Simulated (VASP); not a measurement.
# CdSe (F-43m) in VASP: single point with PBEsol

Aim: the single point of CdSe with PBEsol.

Program: VASP 6.6.1. These are calculated values, not measurements. Logs are shortened: lines on timing, memory, paths and dates and some standing lists are left out, and cuts for length are marked.

### Step 1. The cell of the first run

The structure is cubic, space group F-43m (No. 216). Conventional cell: a = 6.082 Å, b = 6.082 Å, c = 6.082 Å, α = 90.00°, β = 90.00°, γ = 90.00°. Within 3.5 Å of Cd (site symmetry -43m) lie 4 Se at 2.63 Å. Within 3.5 Å of Se (site symmetry -43m) lie 4 Cd at 2.63 Å.

### Step 2. Single point, PBEsol

INCAR reads:

```
SYSTEM = CdSe
ALGO = Normal ; EDIFF = 1E-6
ENCUT = 500 ; GGA = PS
GGA_COMPAT = .FALSE. ; ISIF = 2
ISMEAR = 0 ; LASPH = .TRUE.
LCHARG = .FALSE. ; LREAL = .FALSE.
LWAVE = .FALSE. ; NBANDS = 16
NELM = 120 ; PREC = Accurate
SIGMA = 0.02
```

KPOINTS reads:

```
k-points
0
G
  10 10 10
  0 0 0
```

POSCAR reads:

```
CdSe
1.0
    0.0000000000      3.0409626441      3.0409626441
    3.0409626441      0.0000000000      3.0409626441
    3.0409626441      3.0409626441      0.0000000000
Cd Se
1 1
Direct
    0.0000000000      0.0000000000      0.0000000000
    0.2500000000      0.2500000000      0.2500000000
```

Potentials or basis: VASP PAW PBE potentials, release 64 (Cd, Se).

Started as:

```
$ cat potpaw_PBE.64/Cd/POTCAR potpaw_PBE.64/Se/POTCAR > POTCAR
$ mpirun -np 1 vasp_std > vasp.out
```

OUTCAR:

```text
SYSTEM = CdSe
   EDIFF = 1E-6
   ENCUT = 500
   GGA = PS
   ISIF = 2
   ISMEAR = 0
   LASPH = .TRUE.
   LREAL = .FALSE.
   NELM = 120
   PREC = Accurate

 ion  position               nearest neighbor table
   1  0.000  0.000  0.000-   2 2.63   2 2.63   2 2.63   2 2.63
   2  0.250  0.250  0.250-   1 2.63   1 2.63   1 2.63   1 2.63

  LATTYP: Found a face centered cubic cell.
 ALAT       =     6.0819252882

  Lattice vectors:

 A1 = (   0.0000000000,   3.0409626441,   3.0409626441)
 A2 = (   3.0409626441,   0.0000000000,   3.0409626441)
 A3 = (   3.0409626441,   3.0409626441,   0.0000000000)

Analysis of symmetry for initial positions (statically):
=====================================================================
 Subroutine PRICEL returns:
 Original cell was already a primitive cell.

 Routine SETGRP: Setting up the symmetry group for a
 face centered cubic supercell.

 Subroutine GETGRP returns: Found 24 space group operations
 (whereof 24 operations were pure point group operations)
 out of a pool of 48 trial point group operations.

The static configuration has the point symmetry T_d .

Analysis of symmetry for dynamics (positions and initial velocities):
=====================================================================
 Subroutine PRICEL returns:
 Original cell was already a primitive cell.

 Routine SETGRP: Setting up the symmetry group for a
 face centered cubic supercell.

 Subroutine GETGRP returns: Found 24 space group operations
 (whereof 24 operations were pure point group operations)
 out of a pool of 48 trial point group operations.

The dynamic configuration has the point symmetry T_d .

 Subroutine INISYM returns: Found 24 space group operations
 (whereof 24 operations are pure point group operations),
 and found     1 'primitive' translations

----------------------------------------------------------------------------------------

                                     Primitive cell

  volume of cell :      56.2423

  direct lattice vectors                    reciprocal lattice vectors
     0.000000000  3.040962644  3.040962644    -0.164421619  0.164421619  0.164421619
     3.040962644  0.000000000  3.040962644     0.164421619 -0.164421619  0.164421619
     3.040962644  3.040962644  0.000000000     0.164421619  0.164421619 -0.164421619

  length of vectors
     4.300570614  4.300570614  4.300570614     0.284786597  0.284786597  0.284786597

  position of ions in fractional coordinates (direct lattice)
     0.000000000  0.000000000  0.000000000
     0.250000000  0.250000000  0.250000000

  ion indices of the primitive-cell ions
   primitive index   ion index
                 1           1
                 2           2

----------------------------------------------------------------------------------------

 KPOINTS: k-points

Automatic generation of k-mesh.
 Grid dimensions read from file:
 generate k-points for:   10   10   10

 Generating k-lattice:

  Cartesian coordinates                     Fractional coordinates (reciprocal lattice)
    -0.016442162  0.016442162  0.016442162     0.100000000  0.000000000  0.000000000
     0.016442162 -0.016442162  0.016442162     0.000000000  0.100000000  0.000000000
     0.016442162  0.016442162 -0.016442162     0.000000000  0.000000000  0.100000000

  Length of vectors
     0.028478660  0.028478660  0.028478660

  Shift w.r.t. Gamma in fractional coordinates (k-lattice)
     0.000000000  0.000000000  0.000000000

 Subroutine IBZKPT returns following result:
 ===========================================

 Found     47 irreducible k-points:

 Following reciprocal coordinates:
            Coordinates               Weight
  0.000000  0.000000  0.000000      1.000000
  0.100000  0.000000  0.000000      8.000000
  0.200000  0.000000  0.000000      8.000000
  0.300000  0.000000  0.000000      8.000000
  0.400000  0.000000  0.000000      8.000000
  0.500000  0.000000  0.000000      4.000000
[... 16 lines left out ...]
  0.300000  0.300000  0.000000      6.000000
  0.400000  0.300000  0.000000     24.000000
 [... further k-points ...]
   k-points           NKPTS =     47   k-points in BZ     NKDIM =     47   number of bands    NBANDS=     16
   number of dos      NEDOS =    301   number of ions     NIONS =      2
   total plane-waves  NPLWV =  32768
   dimension x,y,z NGX =    32 NGY =   32 NGZ =   32
   dimension x,y,z NGXF=    64 NGYF=   64 NGZF=   64
   ions per type =               1   1
   NGX,Y,Z   is equivalent  to a cutoff of  12.37, 12.37, 12.37 a.u.
   NGXF,Y,Z  is equivalent  to a cutoff of  24.74, 24.74, 24.74 a.u.
 SYSTEM =  CdSe
   PREC   = accura    normal or accurate (medium, high low for compatibility)
   ISTART =      0    job   : 0-new  1-cont  2-samecut
   ICHARG =      2    charge: 1-file 2-atom 10-const
   ISPIN  =      1    spin polarized calculation?
   LNONCOLLINEAR =      F non collinear calculations
   LSORBIT =      F    spin-orbit coupling
   LASPH  =      T    aspherical Exc in radial PAW
   ENCUT  =  500.0 eV  36.75 Ry    6.06 a.u.   7.84  7.84  7.84*2*pi/ulx,y,z
   NELM   =    120;   NELMIN=  2; NELMDL= -5     # of ELM steps
   EDIFF  = 0.1E-05   stopping-criterion for ELM
   LREAL  =      F    real-space projection
   EDIFFG = 0.1E-04   stopping-criterion for IOM
   NSW    =      0    number of steps for IOM
   IBRION =     -1    ionic relax: 0-MD 1-quasi-New 2-CG
   NFREE  =      0    steps in history (QN), initial steepest desc. (CG)
   ISIF   =      2    stress and relaxation
   ISYM   =      2    0-nonsym 1-usesym 2-fastsym
   POTIM  = 0.5000    time-step for ionic-motion
   TEBEG  =    0.0;   TEEND  =   0.0 temperature during run
   PSTRESS=    0.0 pullay stress
   NELECT =      18.0000    total number of electrons
   NUPDOWN=      -1.0000    fix difference up-down
   EMIN   =  10.00;   EMAX   =-10.00  energy-range for DOS
   EFERMI =   0.00;   METHOD = LEGACY
   ISMEAR =     0;   SIGMA  =   0.02  broadening in eV -4-tet -1-fermi 0-gaus
   EFERMI_NEDOS =   21; number of points for ismear=-14 and -15
   IALGO  =     38    algorithm
   IMIX   =      4    mixing-type and parameters
     AMIX     =   0.40;   BMIX     =  1.00
     AMIX_MAG =   1.60;   BMIX_MAG =  1.00
  volume/ion in A,a.u.               =      28.12       189.77
  Fermi-wavevector in a.u.,A,eV,Ry     =   1.119811  2.116135 17.061377  1.253976
  Thomas-Fermi vector in A             =   2.256452
   LORBIT       =      0    0 simple, 1 ext, 2 COOP (PROOUT), +10 PAW based schemes
   GGA     = PS    functional components
   LHFCALC =     F    Hartree Fock is set to
   AEXX    =    0.0000 exact exchange contribution
   IVDW    =     0    specifies the selected vdW correction
   LEPSILON=     F    determine dielectric tensor
   LRPA    =     F    only Hartree local field effects (RPA)
 non-spin polarized calculation
 Gauss-broadening in eV      SIGMA  =   0.02
  energy-cutoff  :      500.00
  volume of cell :       56.24
 maximum number of plane-waves:      1458
   NGX = 15   NGY = 15   NGZ = 15

 number of electron      18.0000002 magnetization

 Free energy of the ion-electron system (eV)
  ---------------------------------------------------
  ext. energy  EPLUGINS =         0.00000000
  ---------------------------------------------------
  free energy    TOTEN  =        -6.17770825 eV

  energy without entropy =       -6.17770825  energy(sigma->0) =       -6.17770825

 E-fermi :   0.9794     XC(G=0):  -9.1007

 val. band max:        0.8132240231   @ k =   0.0000   0.0000   0.0000
 cond. band min:       1.2966298730   @ k =   0.0000   0.0000   0.0000
 fundamental gap:      0.4834058498
 Fermi energy:         0.9794311150

 k-point     1 :       0.0000    0.0000    0.0000
  band No.  band energies     occupation
      1     -11.8124      2.00000
      2      -7.0997      2.00000
      3      -7.0997      2.00000
      4      -7.0997      2.00000
      5      -6.7180      2.00000
      6      -6.7180      2.00000
[... 8 lines left out ...]
     15      11.8793      0.00000
     16      11.8793      0.00000

 k-point     2 :       0.1000    0.0000    0.0000
  band No.  band energies     occupation
      1     -11.7768      2.00000
      2      -7.0882      2.00000
      3      -7.0882      2.00000
      4      -7.0701      2.00000
      5      -6.7187      2.00000
      6      -6.7187      2.00000
[... 8 lines left out ...]
     15      11.2326      0.00000
     16      11.2326      0.00000

 k-point     3 :       0.2000    0.0000    0.0000
  band No.  band energies     occupation
      1     -11.6827      2.00000
      2      -7.0599      2.00000
      3      -7.0599      2.00000
      4      -6.9714      2.00000
      5      -6.7184      2.00000
      6      -6.7184      2.00000
[... 8 lines left out ...]
     15      10.7828      0.00000
     16      11.0185      0.00000

 k-point     4 :       0.3000    0.0000    0.0000
  band No.  band energies     occupation
      1     -11.5649      2.00000
      2      -7.0297      2.00000
      3      -7.0297      2.00000
      4      -6.7885      2.00000
      5      -6.7118      2.00000
      6      -6.7118      2.00000
[... 8 lines left out ...]
     15      11.0462      0.00000
     16      11.0462      0.00000
[... 324 lines left out ...]
 k-point    22 :      -0.2000    0.2000    0.0000
  band No.  band energies     occupation
      1     -11.5252      2.00000
      2      -7.0120      2.00000
      3      -6.9981      2.00000
      4      -6.7872      2.00000
      5      -6.7332      2.00000
      6      -6.6600      2.00000
[... 8 lines left out ...]
     15      11.9901      0.00000
     16      13.0928      0.00000

 k-point    23 :       0.3000    0.3000    0.0000
  band No.  band energies     occupation
      1     -11.4848      2.00000
      2      -6.9348      2.00000
      3      -6.9348      2.00000
      4      -6.9083      2.00000
      5      -6.6792      2.00000
      6      -6.6789      2.00000
[... 8 lines left out ...]
     15      12.5976      0.00000
     16      14.5693      0.00000

 k-point    24 :       0.4000    0.3000    0.0000
  band No.  band energies     occupation
      1     -11.4100      2.00000
      2      -6.9312      2.00000
      3      -6.9016      2.00000
      4      -6.8566      2.00000
      5      -6.6727      2.00000
      6      -6.5584      2.00000
[... 8 lines left out ...]
     15      12.9969      0.00000
     16      14.3994      0.00000

 [... further k-points ...]

------------------------ aborting loop because EDIFF is reached ----------------------------------------

  FORCE on cell =-STRESS in cart. coord.  units (eV):
  Direction    XX          YY          ZZ          XY          YZ          ZX
  --------------------------------------------------------------------------------------
  -------------------------------------------------------------------------------------
  Total        0.1150717      0.1150717      0.1150717      0.0000000      0.0000000      0.0000000
  in kB        3.2780535      3.2780535      3.2780535      0.0000000      0.0000000      0.0000000
  external PRESSURE =       3.2780535 kB  Pullay stress =       0.0000000 kB

 VOLUME and BASIS-vectors are now :
 -----------------------------------------------------------------------------
  energy-cutoff  :      500.00
  volume of cell :       56.24
      direct lattice vectors                 reciprocal lattice vectors
     0.000000000  3.040962644  3.040962644    -0.164421619  0.164421619  0.164421619
     3.040962644  0.000000000  3.040962644     0.164421619 -0.164421619  0.164421619
     3.040962644  3.040962644  0.000000000     0.164421619  0.164421619 -0.164421619

 POSITION                                       TOTAL-FORCE (eV/Angst)
 -----------------------------------------------------------------------------------
      0.00000      0.00000      0.00000        -0.000000     -0.000000     -0.000000
      1.52048      1.52048      1.52048         0.000000      0.000000      0.000000
 -----------------------------------------------------------------------------------
    total drift:                                0.000000      0.000000      0.000000

  FREE ENERGIE OF THE ION-ELECTRON SYSTEM (eV)
  ---------------------------------------------------
  free  energy   TOTEN  =        -6.1777082482 eV

  energy  without entropy=       -6.1777082482  energy(sigma->0) =       -6.17770825
```

Run time: 23 s. Hardware: 1 thread of AMD EPYC 7R13 (Zen 3), shared host; peak memory 0.17 GiB.

What came out:

```yaml
Free_energy: -6.1777 eV
Pressure: 0.3 GPa
Band_gap_on_the_k_mesh: 0.48 eV
```

Caveat: semilocal functionals underestimate gaps, and a narrow one can read as zero; the PAW data sets were made with another functional, which shifts forces and pressure a little.
